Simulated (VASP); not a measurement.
Here is a VASP 6.6.1 calculation.

POSCAR

```
Cr
1.0
   -1.7080544387      1.7080499108      1.1673968263
    1.7080499108     -1.7080544387      1.1673968263
    2.7742922402      2.7742922402     -1.1674051192
Cr
2
Direct
    0.9999994052      0.0000005948      0.0000000000
    0.7500005948      0.2499994052      0.5000000000
```

INCAR.step1

```
SYSTEM = Cr
ALGO     = Normal         ! electronic algorithm
EDIFF    = 1E-4           ! SCF threshold, eV
ENCUT    = 520            ! plane-wave cutoff, eV
GGA      = PE             ! functional
ISMEAR   = -1             ! smearing method
ISYM     = 0            
LASPH    = .TRUE.         ! aspherical terms in the spheres
LCHARG   = .FALSE.        ! write CHGCAR
LREAL    = .FALSE.        ! projectors in reciprocal space
LWAVE    = .TRUE.         ! write WAVECAR
NBANDS   = 19             ! bands
NELM     = 80             ! most SCF steps
PREC     = Accurate       ! precision mode
SIGMA    = 0.1            ! smearing width, eV
```

Contents of INCAR.step2:

```
SYSTEM = Cr
ALGO     = Normal         ! electronic algorithm
EDIFF    = 1E-6           ! SCF threshold, eV
ENCUT    = 520            ! plane-wave cutoff, eV
ISIF     = 2              ! what is computed and relaxed
ISMEAR   = -1             ! smearing method
ISTART   = 1            
ISYM     = 0            
LASPH    = .TRUE.         ! aspherical terms in the spheres
LCHARG   = .TRUE.         ! write CHGCAR
LELF     = .TRUE.         ! ELF
LMIXTAU  = .TRUE.       
LREAL    = .FALSE.        ! projectors in reciprocal space
LVHAR    = .TRUE.       
LWAVE    = .FALSE.        ! write WAVECAR
METAGGA  = R2SCAN         ! meta-GGA
NBANDS   = 19             ! bands
NELM     = 80             ! most SCF steps
PREC     = Accurate       ! precision mode
SIGMA    = 0.1            ! smearing width, eV
```

The input KPOINTS:

```
k-points
0
G
  17 17 9
  0 0 0
```

Potentials or basis: VASP PAW PBE potentials, release 64 (Cr_pv).

Run with:

```sh
$ cat potpaw_PBE.64/Cr_pv/POTCAR > POTCAR
$ cp INCAR.step1 INCAR
$ mpirun -np 1 vasp_std > vasp.out
$ cp INCAR.step2 INCAR
$ mpirun -np 1 vasp_std > vasp.out
```

(1) What does it give for the band gap on the k mesh?

(2) Predict the pressure.

Answers

(1) zero (bands 12 and 13 overlap by 1.09 eV).

(2) 12.6 GPa.

Caveat: the cell stands under pressure; the PAW data sets were made with another functional, which shifts forces and pressure a little; the run has no spin polarisation.

The r2SCAN single point behind this (2 atoms in its input) took 15 min on one MPI rank of Intel Xeon 6975P-C (Granite Rapids). The host was shared with other jobs.
